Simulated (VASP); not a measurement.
Na, 1 atom in the cell. The structure is cubic, space group Fm-3m (No. 225). The conventional cell has a = 3.047 Å, b = 3.047 Å, c = 3.047 Å, α = 90.00°, β = 90.00°, γ = 90.00°. Na (site symmetry m-3m) has 12 Na at 2.15 Å within 2.9 Å. This isn't the form of Na at room conditions, which is bcc.

| Item | Value |
| --- | --- |
| Program | VASP 6.6.1 |
| Task | relaxation of cell and atoms |
| Functional | PBEsol |
| Potentials or basis | VASP PAW PBE potentials, release 64 (Na_pv) |
| Cutoff | 500 eV |
| k mesh | 32 × 32 × 32 |
| Occupations | gaussian, width 0.1 eV |
| Spin | no spin polarisation |
| Target pressure | 400 GPa |
| Dipole correction | no |
| Further INCAR settings | ALGO = Normal; EDIFF = 1e-07; IBRION = 2; EDIFFG = -0.004; NSW = 70; ISIF = 3 |

Potentials or basis: VASP PAW PBE potentials, release 64 (Na_pv).

Launch:

```console
$ cat potpaw_PBE.64/Na_pv/POTCAR > POTCAR
$ mpirun -np 1 vasp_std > vasp.out
```

Hardware: 1 thread of Intel(R) Xeon(R) Processor (Emerald Rapids), on a shared host.

**Question.** Estimate the wall time of this run.

**Answer.** Run time: 74 s on 1 thread of Intel(R) Xeon(R) Processor (Emerald Rapids), on a shared host, peak memory 0.14 GiB. Counts: scf iterations 45, k points 897, ion steps 5.
